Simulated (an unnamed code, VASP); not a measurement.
**Two plane-wave programs on Nb3Sn**

Contents of INCAR:

```
SYSTEM = Nb3Sn
PREC     = Accurate       ! precision mode
ENCUT    = 600            ! plane-wave cutoff, eV
EDIFF    = 1E-6           ! SCF threshold, eV
ISMEAR   = 0              ! smearing method
SIGMA    = 0.1            ! smearing width, eV
LREAL    = .False.        ! projectors in reciprocal space
LASPH    = .True.         ! aspherical terms in the spheres
NELM     = 100            ! most SCF steps
ALGO     = Fast           ! electronic algorithm
ISIF     = 3              ! what is computed and relaxed
LWAVE    = .False.        ! write WAVECAR
LCHARG   = .False.        ! write CHGCAR
GGA      = PE             ! functional
IBRION   = 2              ! ionic algorithm
NSW      = 90             ! ionic steps
EDIFFG   = -0.04          ! ionic threshold
```

File KPOINTS:

```
Automatic mesh
0
Gamma
  6 6 6
  0 0 0
```

The input POSCAR:

```
Nb3Sn
1.0
   -2.0224747244      2.0224747244      4.5177357480
    2.0224747244     -2.0224747244      4.5177357480
    2.0224747244      2.0224747244     -4.5177357480
Nb Sn
3 1
Direct
    0.5000000000      0.5000000000      0.0000000000
    0.2500000000      0.7500000000      0.5000000000
    0.7500000000      0.2500000000      0.5000000000
    0.0000000000      0.0000000000      0.0000000000
```

Input for the unnamed code:

```yaml
crystal:
  lattice:
    - [-2.0224747244, 2.0224747244, 4.517735748]
    - [2.0224747244, -2.0224747244, 4.517735748]
    - [2.0224747244, 2.0224747244, -4.517735748]
  atoms:
    - { symbol: Nb, position: [0.5, 0.5, 0.0] }
    - { symbol: Nb, position: [0.25, 0.75, 0.5] }
    - { symbol: Nb, position: [0.75, 0.25, 0.5] }
    - { symbol: Sn, position: [0.0, 0.0, 0.0] }
basis:
  ecutwfc: 420
kpoints:
  mp_grid: { grid: [6, 6, 6] }
hamiltonian:
  xc: pbe
scf:
  occupations: { method: gaussian, width: 0.1 }
  lower_state_search: "off"
output:
  forces: true
  stress: true
  eigenvalues: true
relax:
  adjacent_minimum: "off"
  f_tol: 0.04
  max_steps: 70
  cell: { stress_tol: 0.4 }
```

Alike in both runs: task relaxation of cell and atoms; functional PBE; k mesh 6 × 6 × 6; occupations gaussian, width 0.1 eV; no spin polarisation.

```csv
,VASP,unnamed code
version,VASP 6.6.1,unnamed code
potentials or method,"VASP PAW PBE potentials, release 64 (Nb_sv, Sn_d)","scalar-relativistic, plane waves, PAW"
plane-wave cutoff (eV),600,420
valence electrons in the cell,53,53
```

```csv
,VASP,unnamed code,unnamed code less VASP
"gap on the k mesh at the Fermi level, each at its own relaxed structure (eV)",none,none,-
relaxed volume (Å³/atom),18.98,19.03,+0.043
relaxed length of the cell vector where the two differ most in proportion (Å),5.431,5.432,+0.0015
```

A gap of «none» marks a metal or a gap that the smearing closes.

The k mesh is coarse, so the values compare programs but aren't converged.

Time and hardware:

- unnamed code: 16 s of wall time on 1 thread of an Intel Xeon Platinum 8488C (Sapphire Rapids), started by `dft run input.yaml --threads 1 --pin off --max-ram 2560MiB --backend cpu --events-out ev --progress --plain --runs-dir out`.

Each time is that of a single run on a shared host, so it is rough. The unnamed code's time covers its whole relaxation, of 5 steps. The unnamed code was a development build. These times show the scale of the cost.
